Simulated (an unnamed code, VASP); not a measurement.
Two plane-wave programs on Rh

File POSCAR:

```
Rh
1.0
    2.7036431835      0.0000000000      0.0000000000
   -1.3518215917      2.3414236797      0.0000000000
    0.0000000000      0.0000000000      4.3486172221
Rh
2
Direct
    0.6666666667      0.3333333333      0.7500000000
    0.3333333333      0.6666666667      0.2500000000
```

File INCAR.step1:

```
SYSTEM = Rh
  PREC = Accurate
  ENCUT = 680
  ISMEAR = 0
  SIGMA = 0.1
  LREAL = .FALSE.
  LASPH = .TRUE.
  NELM = 120
  NBANDS = 24
  GGA = PE
  ALGO = Normal
  EDIFF = 1E-5
  LWAVE = .TRUE.
  LCHARG = .FALSE.
  GGA_COMPAT = .FALSE.
```

Contents of INCAR.step2:

```
SYSTEM = Rh
  PREC = Accurate
  ENCUT = 680
  EDIFF = 1E-6
  ISMEAR = 0
  SIGMA = 0.1
  LREAL = .FALSE.
  LASPH = .TRUE.
  NELM = 120
  ALGO = Normal
  ISIF = 2
  LWAVE = .FALSE.
  LCHARG = .TRUE.
  METAGGA = R2SCAN
  LMIXTAU = .TRUE.
  LELF = .TRUE.
  LVHAR = .TRUE.
  NBANDS = 24
  ISTART = 1
  GGA_COMPAT = .FALSE.
```

Contents of KPOINTS:

```
Automatic mesh
0
G
  24 24 12
  0 0 0
```

Input for the unnamed code:

```yaml
crystal:
  lattice:
    - [2.7036431835, 0.0, 0.0]
    - [-1.3518215917, 2.3414236797, 0.0]
    - [0.0, 0.0, 4.3486172221]
  atoms:
    - { symbol: Rh, position: [0.6666666667, 0.3333333333, 0.75] }
    - { symbol: Rh, position: [0.3333333333, 0.6666666667, 0.25] }
basis:
  ecutwfc: 500
kpoints:
  mp_grid: { grid: [24, 24, 12] }
hamiltonian:
  xc: r2scan
scf:
  occupations: { method: gaussian, width: 0.1 }
output:
  forces: true
  stress: true
  eigenvalues: true
```

Alike in both runs: task single point; functional r2SCAN; k mesh 24 × 24 × 12; occupations gaussian, width 0.1 eV; no spin polarisation.

```csv
,VASP,unnamed code
version,VASP 6.6.1,unnamed code
potentials or method,"VASP PAW PBE potentials, release 64 (Rh_sv_GW)","scalar-relativistic, plane waves, PAW"
plane-wave cutoff (eV),680,500
valence electrons in the cell,34,34
```

VASP gave:

- gap on the k mesh at the Fermi level (eV): none
- pressure (GPa): 0.1
- traceless stress, the component that is largest in VASP (GPa): 0.51

Q: Which values does the unnamed code return?

A: gap on the k mesh at the Fermi level (eV): none; pressure (GPa): 0.0; traceless stress, the component that is largest in VASP (GPa): 0.52.

VASP's potentials were made for PBE, not for r2SCAN. A gap of «none» marks a metal or a gap that the smearing closes. The functional is the same, so the differences come from potentials, cutoffs and numerics.

Time and hardware:

- unnamed code: 21 s of wall time on 1 thread of an Intel Xeon Platinum 8375C (Ice Lake), started by `dft run input.yaml --threads 1 --pin off --max-ram 2560MiB --backend cpu --events-out ev --progress --plain --runs-dir out`.

Each run was timed once on a host shared with other jobs, which can slow it. A run may also have computed things that aren't shown. The unnamed code was a development build.
